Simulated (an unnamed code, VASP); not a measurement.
## Two plane-wave programs on EuTiSe2

Contents of INCAR:

```
SYSTEM = EuTiSe2
PREC = Accurate
ENCUT = 690
EDIFF = 1E-6
ISMEAR = 0
SIGMA = 0.1
LREAL = .FALSE.
LASPH = .TRUE.
NELM = 300
ALGO = All
ISIF = 2
LWAVE = .FALSE.
LCHARG = .FALSE.
ISPIN = 2
MAGMOM = 7 1 0 0
LORBIT = 11
LMAXMIX = 6
GGA = PE
NBANDS = 32
GGA_COMPAT = .FALSE.
ISEARCH = 1
KPAR = 4
```

Contents of KPOINTS:

```
regular mesh
0
G
  6 6 4
  0 0 0
```

Contents of POSCAR:

```
EuTiSe2
1.0
    4.3472679600      0.0000000000      0.0000000000
   -2.1736339800      3.7648444900      0.0000000000
    0.0000000000      0.0000000000      6.9682494400
Eu Ti Se
1 1 2
Direct
    0.0000000000      0.0000000000      0.5000000000
    0.0000000000      0.0000000000      0.0000000000
    0.3333333300      0.6666666700      0.5000000000
    0.6666666700      0.3333333300      0.5000000000
```

Input for the unnamed code:

```yaml
crystal:
  lattice:
    - [4.34726796, 0.0, 0.0]
    - [-2.17363398, 3.76484449, 0.0]
    - [0.0, 0.0, 6.96824944]
  atoms:
    - { symbol: Eu, position: [0.0, 0.0, 0.5], spin: 7.0 }
    - { symbol: Ti, position: [0.0, 0.0, 0.0], spin: 1.0 }
    - { symbol: Se, position: [0.33333333, 0.66666667, 0.5] }
    - { symbol: Se, position: [0.66666667, 0.33333333, 0.5] }
basis:
  ecutwfc: 420
kpoints:
  mp_grid: { grid: [6, 6, 4] }
hamiltonian:
  xc: pbe
scf:
  occupations: { method: gaussian, width: 0.1 }
  lower_state_search: "off"
output:
  forces: true
  stress: true
  eigenvalues: true
  populations: true
magnetization:
  spin_polarized: true
```

Alike in both runs: task single point; functional PBE; k mesh 6 × 6 × 4; occupations gaussian, width 0.1 eV; collinear spin.

|  | VASP | unnamed code |
| --- | --- | --- |
| version | VASP 6.6.1 | unnamed code |
| potentials or method | VASP PAW PBE potentials, release 64 (Eu, Ti_sv, Se) | scalar-relativistic, plane waves, PAW |
| plane-wave cutoff (eV) | 690 | 420 |
| valence electrons in the cell | 41 | 61 |

The unnamed code gave:

```
gap on the k mesh at the Fermi level (eV)                     : none
pressure (GPa)                                                : 25.9
traceless stress, the component that is largest in VASP (GPa) : -27.14
net moment per atom (μB)                                      : 2.36
size of the moment on the site where the two differ most (μB) : 2.18
```

Question: What did VASP give for the same quantities?

Answer: gap on the k mesh at the Fermi level (eV): none; pressure (GPa): 26.1; traceless stress, the component that is largest in VASP (GPa): -27.46; net moment per atom (μB): 2.36; size of the moment on the site where the two differ most (μB): 1.89.

Site moments also hang on the region over which each program counts them. A gap of «none» marks a metal or a gap that the smearing closes. The functional is the same, so the differences come from potentials, cutoffs and numerics. VASP's potentials hold 41 valence electrons a cell and the unnamed code's 61, so a difference there can come from the potentials and not from the codes.

Neither program's run includes spin-orbit coupling.

Time and hardware:

- unnamed code: 17 s of wall time on 1 thread of an Intel Xeon 6975P-C (Granite Rapids), started by `dft run input.yaml --threads 1 --pin off --max-ram 2560MiB --backend cpu --events-out ev --progress --plain --runs-dir out`.

Each time is that of a single run on a host shared with other jobs, which can slow it. A run may also have computed things that aren't shown. The unnamed code was a development build.
